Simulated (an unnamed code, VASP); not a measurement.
## CaPd3: VASP beside the unnamed code

```xyz
8
Lattice="2.1171 -2.1139 -3.9676 2.1193 -2.1154 3.9697 -4.2267 -4.2197 -0.0001" Properties=species:S:1:pos:R:3 pbc="T T T"
Ca   -0.0012    0.0009    0.0005
Ca    0.0059   -4.2263    0.0001
Pd   -2.1106   -4.2213   -1.9832
Pd    0.0033   -2.1130    1.9845
Pd    0.0074   -6.3368   -1.9829
Pd    0.0017   -2.1099   -1.9830
Pd   -2.1101   -6.3340    0.0002
Pd    0.0035   -4.2248   -3.9678
```

Change from the starting cell: cell x2, atoms moved at random (sigma 0.05 Å) and cell strained at random (1.5 %), then relaxed without symmetry.

Alike in both runs: functional PBE; k mesh 4 × 4 × 4; occupations gaussian, width 0.2 eV; no spin polarisation.

The unnamed code relaxed the structure, and its values are those at the end. VASP's run is a single point on that final structure, the one shown.

|  | VASP | unnamed code |
| --- | --- | --- |
| version | VASP 6.6.1 | unnamed code |
| potentials or method | VASP PAW PBE potentials, release 64 (Ca_sv, Pd) | scalar-relativistic, plane waves, PAW |
| plane-wave cutoff (eV) | 520 | 420 |
| valence electrons in the cell | 80 | 128 |

```csv
,VASP,unnamed code,unnamed code less VASP
gap on the k mesh at the Fermi level (eV),none,none,-
pressure (GPa),0.2,0.1,-0.12
rms of the force components (eV/Å),0.003,0.003,0.0000
```

A gap of «none» marks a metal or a gap that the smearing closes. VASP's potentials hold 80 valence electrons a cell and the unnamed code's 128, so a difference there can come from the potentials and not from the codes.

Cost of the runs:

|  | VASP | unnamed code |
| --- | --- | --- |
| wall time | not given | 56 s |
| run on | 1 core | 1 thread |
| processor | Intel Xeon 6975P-C (Granite Rapids) | Intel Xeon 6975P-C (Granite Rapids) |
| launch command | `mpirun -np 1 vasp_std > vasp.out` | `dft run input.yaml --threads 1 --pin off --max-ram 3072MiB --backend cpu --events-out ev --progress --plain --runs-dir out` |

Each run was timed once on a host shared with other jobs, which can slow it. The unnamed code's time covers its whole relaxation, of 4 steps. The unnamed code was a development build.
